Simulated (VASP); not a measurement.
# Ti2Co (Fd-3m) in VASP: further runs

Runs on Ti2Co. Level: PBEsol. Tasks: single point.

Program: VASP 6.6.1. These are calculated values, not measurements. Logs are shortened: lines on timing, memory, paths and dates and some standing lists are left out, and cuts for length are marked.

## 1. The cell of the first run

The structure is cubic, space group Fd-3m (No. 227). Conventional cell: a = 6.730 Å, b = 6.730 Å, c = 6.730 Å, α = 90.00°, β = 90.00°, γ = 90.00°. Co (site symmetry -43m) has 12 Ti at 2.79 Å and 4 Co at 2.91 Å within 3.7 Å. Ti (site symmetry -3m) has 6 Ti at 2.38 Å and 6 Co at 2.79 Å within 3.1 Å.

## 2. Single point, PBEsol, collinear spin, ferromagnetic start

File INCAR:

```
SYSTEM = Ti2Co
  PREC = Accurate
  ENCUT = 520
  EDIFF = 1E-6
  ISMEAR = -1
  SIGMA = 0.05
  LREAL = .False.
  LASPH = .True.
  NELM = 150
  ALGO = Normal
  ISIF = 2
  LWAVE = .False.
  LCHARG = .False.
  ISPIN = 2
  MAGMOM = 2 2 1 1 1 1
  LORBIT = 11
  LMAXMIX = 4
  GGA = PS
  NBANDS = 46
```

File KPOINTS:

```
regular mesh
0
Gamma
  7 7 7
  0 0 0
```

File POSCAR:

```
Ti2Co
1.0
    0.0000000000      3.3650000000      3.3650000000
    3.3650000000      0.0000000000      3.3650000000
    3.3650000000      3.3650000000      0.0000000000
Co Ti
2 4
Direct
    0.7500000000      0.7500000000      0.7500000000
    0.5000000000      0.5000000000      0.5000000000
    0.1250000000      0.6250000000      0.1250000000
    0.1250000000      0.1250000000      0.6250000000
    0.6250000000      0.1250000000      0.1250000000
    0.1250000000      0.1250000000      0.1250000000
```

Potentials or basis: VASP PAW PBE potentials, release 64 (Co, Ti_sv).

Run with:

```
cat potpaw_PBE.64/Co/POTCAR potpaw_PBE.64/Ti_sv/POTCAR > POTCAR
mpirun -np 1 vasp_std > vasp.out
```

OUTCAR:

```text
SYSTEM = Ti2Co
   PREC = Accurate
   ENCUT = 520
   EDIFF = 1E-6
   ISMEAR = -1
   LREAL = .False.
   LASPH = .True.
   NELM = 150
   ISIF = 2
   ISPIN = 2
   LORBIT = 11
   GGA = PS

 ion  position               nearest neighbor table
   1  0.750  0.750  0.750-   3 2.79   4 2.79   5 2.79   6 2.79   6 2.79   6 2.79   4 2.79   5 2.79
                             5 2.79   3 2.79   4 2.79   3 2.79   2 2.91   2 2.91   2 2.91   2 2.91
   2  0.500  0.500  0.500-   6 2.79   6 2.79   6 2.79   3 2.79   4 2.79   5 2.79   3 2.79   5 2.79
                             3 2.79   4 2.79   5 2.79   4 2.79   1 2.91   1 2.91   1 2.91   1 2.91
   3  0.125  0.625  0.125-   6 2.38   4 2.38   4 2.38   5 2.38   6 2.38   5 2.38   1 2.79   2 2.79
                             2 2.79   1 2.79   2 2.79   1 2.79
   4  0.125  0.125  0.625-   6 2.38   3 2.38   5 2.38   6 2.38   3 2.38   5 2.38   1 2.79   2 2.79
                             2 2.79   1 2.79   2 2.79   1 2.79
   5  0.625  0.125  0.125-   6 2.38   4 2.38   3 2.38   3 2.38   4 2.38   6 2.38   1 2.79   2 2.79
                             1 2.79   2 2.79   1 2.79   2 2.79
   6  0.125  0.125  0.125-   3 2.38   4 2.38   5 2.38   4 2.38   3 2.38   5 2.38   2 2.79   1 2.79
                             2 2.79   1 2.79   2 2.79   1 2.79

  LATTYP: Found a face centered cubic cell.
 ALAT       =     6.7300000000

  Lattice vectors:

 A1 = (   0.0000000000,   3.3650000000,   3.3650000000)
 A2 = (   3.3650000000,   0.0000000000,   3.3650000000)
 A3 = (   3.3650000000,   3.3650000000,   0.0000000000)

Analysis of symmetry for initial positions (statically):
=====================================================================
 Subroutine PRICEL returns:
 Original cell was already a primitive cell.

 Routine SETGRP: Setting up the symmetry group for a
 face centered cubic supercell.

 Subroutine GETGRP returns: Found 48 space group operations
 (whereof 24 operations were pure point group operations)
 out of a pool of 48 trial point group operations.

The static configuration has the point symmetry T_d .
 The point group associated with its full space group is O_h .

Analysis of symmetry for dynamics (positions and initial velocities):
=====================================================================
 Subroutine PRICEL returns:
 Original cell was already a primitive cell.

 Routine SETGRP: Setting up the symmetry group for a
 face centered cubic supercell.

 Subroutine GETGRP returns: Found 48 space group operations
 (whereof 24 operations were pure point group operations)
 out of a pool of 48 trial point group operations.

The dynamic configuration has the point symmetry T_d .
 The point group associated with its full space group is O_h .

Analysis of structural, dynamic, and magnetic symmetry:
=====================================================================
 Subroutine PRICEL returns:
 Original cell was already a primitive cell.

 Routine SETGRP: Setting up the symmetry group for a
 face centered cubic supercell.

 Subroutine GETGRP returns: Found 48 space group operations
 (whereof 24 operations were pure point group operations)
 out of a pool of 48 trial point group operations.

The overall configuration has the point symmetry T_d .
 The point group associated with its full space group is O_h .

 Subroutine INISYM returns: Found 48 space group operations
 (whereof 24 operations are pure point group operations),
 and found     1 'primitive' translations

----------------------------------------------------------------------------------------

                                     Primitive cell

  volume of cell :      76.2053

  direct lattice vectors                    reciprocal lattice vectors
     0.000000000  3.365000000  3.365000000    -0.148588410  0.148588410  0.148588410
     3.365000000  0.000000000  3.365000000     0.148588410 -0.148588410  0.148588410
     3.365000000  3.365000000  0.000000000     0.148588410  0.148588410 -0.148588410

  length of vectors
     4.758828637  4.758828637  4.758828637     0.257362676  0.257362676  0.257362676

  position of ions in fractional coordinates (direct lattice)
     0.750000000  0.750000000  0.750000000
     0.500000000  0.500000000  0.500000000
     0.125000000  0.625000000  0.125000000
     0.125000000  0.125000000  0.625000000
     0.625000000  0.125000000  0.125000000
[... 58 lines left out ...]
 -0.285714  0.428571  0.142857     24.000000
   k-points           NKPTS =     20   k-points in BZ     NKDIM =     20   number of bands    NBANDS=     46
   number of dos      NEDOS =    301   number of ions     NIONS =      6
   total plane-waves  NPLWV =  46656
   dimension x,y,z NGX =    36 NGY =   36 NGZ =   36
   dimension x,y,z NGXF=    72 NGYF=   72 NGZF=   72
   ions per type =               2   4
   NGX,Y,Z   is equivalent  to a cutoff of  12.58, 12.58, 12.58 a.u.
   NGXF,Y,Z  is equivalent  to a cutoff of  25.15, 25.15, 25.15 a.u.
 SYSTEM =  Ti2Co
   PREC   = accura    normal or accurate (medium, high low for compatibility)
   ISTART =      0    job   : 0-new  1-cont  2-samecut
   ICHARG =      2    charge: 1-file 2-atom 10-const
   ISPIN  =      2    spin polarized calculation?
   LNONCOLLINEAR =      F non collinear calculations
   LSORBIT =      F    spin-orbit coupling
   LASPH  =      T    aspherical Exc in radial PAW
   ENCUT  =  520.0 eV  38.22 Ry    6.18 a.u.   8.85  8.85  8.85*2*pi/ulx,y,z
   NELM   =    150;   NELMIN=  2; NELMDL= -5     # of ELM steps
   EDIFF  = 0.1E-05   stopping-criterion for ELM
   LREAL  =      F    real-space projection
   EDIFFG = 0.1E-04   stopping-criterion for IOM
   NSW    =      0    number of steps for IOM
   IBRION =     -1    ionic relax: 0-MD 1-quasi-New 2-CG
   NFREE  =      0    steps in history (QN), initial steepest desc. (CG)
   ISIF   =      2    stress and relaxation
   ISYM   =      2    0-nonsym 1-usesym 2-fastsym
   POTIM  = 0.5000    time-step for ionic-motion
   TEBEG  =    0.0;   TEEND  =   0.0 temperature during run
   PSTRESS=    0.0 pullay stress
   NELECT =      66.0000    total number of electrons
   NUPDOWN=      -1.0000    fix difference up-down
   EMIN   =  10.00;   EMAX   =-10.00  energy-range for DOS
   EFERMI =   0.00;   METHOD = LEGACY
   ISMEAR =    -1;   SIGMA  =   0.05  broadening in eV -4-tet -1-fermi 0-gaus
   EFERMI_NEDOS =   21; number of points for ismear=-14 and -15
   IALGO  =     38    algorithm
   IMIX   =      4    mixing-type and parameters
     AMIX     =   0.40;   BMIX     =  1.00
     AMIX_MAG =   1.60;   BMIX_MAG =  1.00
  volume/ion in A,a.u.               =      12.70        85.71
  Fermi-wavevector in a.u.,A,eV,Ry     =   1.560490  2.948899 33.131955  2.435130
  Thomas-Fermi vector in A             =   2.663695
   LORBIT       =     11    0 simple, 1 ext, 2 COOP (PROOUT), +10 PAW based schemes
   GGA     = PS    functional components
   LHFCALC =     F    Hartree Fock is set to
   AEXX    =    0.0000 exact exchange contribution
   IVDW    =     0    specifies the selected vdW correction
   LEPSILON=     F    determine dielectric tensor
   LRPA    =     F    only Hartree local field effects (RPA)
 spin polarized calculation
  energy-cutoff  :      520.00
  volume of cell :       76.21
 maximum number of plane-waves:      2085
   NGX = 17   NGY = 17   NGZ = 17

 number of electron      66.0000033 magnetization       0.9265886

 Free energy of the ion-electron system (eV)
  ---------------------------------------------------
  ext. energy  EPLUGINS =         0.00000000
  ---------------------------------------------------
  free energy    TOTEN  =       -45.87739909 eV

  energy without entropy =      -45.80546784  energy(sigma->0) =      -45.84143346

 E-fermi :  10.0185     XC(G=0): -13.0094

 val. band max:       10.0166389732   @ k =   0.4286   0.1429   0.0000
 cond. band min:      10.0237773843   @ k =  -0.2857   0.1429   0.0000
 fundamental gap:      0.0071384112
 Fermi energy:        10.0185132489

 spin component 1

 k-point     1 :       0.0000    0.0000    0.0000
  band No.  band energies     occupation
      1     -46.0581      1.00000
      2     -45.3396      1.00000
      3     -45.3396      1.00000
      4     -45.3396      1.00000
      5     -24.2320      1.00000
      6     -22.7746      1.00000
[... 949 lines left out ...]
     44      13.1279      0.00000
     45      14.0232      0.00000
 Fermi energy:        10.0185132489

 spin component 2

 k-point     1 :       0.0000    0.0000    0.0000
  band No.  band energies     occupation
      1     -46.0424      1.00000
      2     -45.3252      1.00000
      3     -45.3252      1.00000
      4     -45.3252      1.00000
      5     -24.1965      1.00000
      6     -22.7611      1.00000
[... 949 lines left out ...]
     44      13.1837      0.00000
     45      14.0670      0.00000
 [bands above 45 left out]

------------------------ aborting loop because EDIFF is reached ----------------------------------------

  FORCE on cell =-STRESS in cart. coord.  units (eV):
  Direction    XX          YY          ZZ          XY          YZ          ZX
  --------------------------------------------------------------------------------------
  -------------------------------------------------------------------------------------
  Total        7.5338577      7.5338577      7.5338577      0.0000000     -0.0000000      0.0000000
  in kB      158.3954839    158.3954839    158.3954839      0.0000000     -0.0000000      0.0000000
  external PRESSURE =     158.3954839 kB  Pullay stress =       0.0000000 kB

 VOLUME and BASIS-vectors are now :
 -----------------------------------------------------------------------------
  energy-cutoff  :      520.00
  volume of cell :       76.21
      direct lattice vectors                 reciprocal lattice vectors
     0.000000000  3.365000000  3.365000000    -0.148588410  0.148588410  0.148588410
     3.365000000  0.000000000  3.365000000     0.148588410 -0.148588410  0.148588410
     3.365000000  3.365000000  0.000000000     0.148588410  0.148588410 -0.148588410

 POSITION                                       TOTAL-FORCE (eV/Angst)
 -----------------------------------------------------------------------------------
      5.04750      5.04750      5.04750        -0.000000      0.000000     -0.000000
      3.36500      3.36500      3.36500         0.000000      0.000000      0.000000
      2.52375      0.84125      2.52375        -0.000000     -0.000000      0.000000
      2.52375      2.52375      0.84125        -0.000000     -0.000000      0.000000
      0.84125      2.52375      2.52375        -0.000000     -0.000000      0.000000
      0.84125      0.84125      0.84125        -0.000000     -0.000000      0.000000
 -----------------------------------------------------------------------------------
    total drift:                                0.000000      0.000000      0.000000

  FREE ENERGIE OF THE ION-ELECTRON SYSTEM (eV)
  ---------------------------------------------------
  free  energy   TOTEN  =       -45.8773990852 eV

  energy  without entropy=      -45.8054678373  energy(sigma->0) =      -45.84143346

 total charge

# of ion       s       p       d       tot
------------------------------------------
    1        0.454   0.460   7.208   8.122
    2        0.454   0.460   7.208   8.122
    3        2.306   6.154   2.330  10.790
    4        2.306   6.154   2.330  10.790
    5        2.306   6.154   2.330  10.790
    6        2.306   6.154   2.330  10.790
--------------------------------------------------
tot         10.132  25.535  23.737  59.403

 magnetization (x)

# of ion       s       p       d       tot
------------------------------------------
    1        0.003  -0.004   0.470   0.469
    2        0.003  -0.004   0.470   0.469
    3       -0.001  -0.005   0.020   0.014
    4       -0.001  -0.005   0.020   0.014
    5       -0.001  -0.005   0.020   0.014
    6       -0.001  -0.005   0.020   0.014
--------------------------------------------------
tot          0.004  -0.029   1.019   0.994
```

Run time: 3.5 min. Hardware: 1 thread of Intel Xeon Platinum 8259CL at 2.50GHz (Skylake/Cascade Lake), shared host; peak memory 0.29 GiB.

Results:

```
Free energy                                           : -45.8774 eV
Pressure                                              : 15.8 GPa
Net moment                                            : 0.93 μB per cell
Site moments                                          : Co +0.47; Ti +0.01 μB
Valence electrons inside the program's atomic spheres : Co 8.12; Ti 10.79
```

Caveat: the cell stands under pressure; the PAW data sets were made with another functional, which shifts forces and pressure a little.

(Part 1 of 2 ends here.)
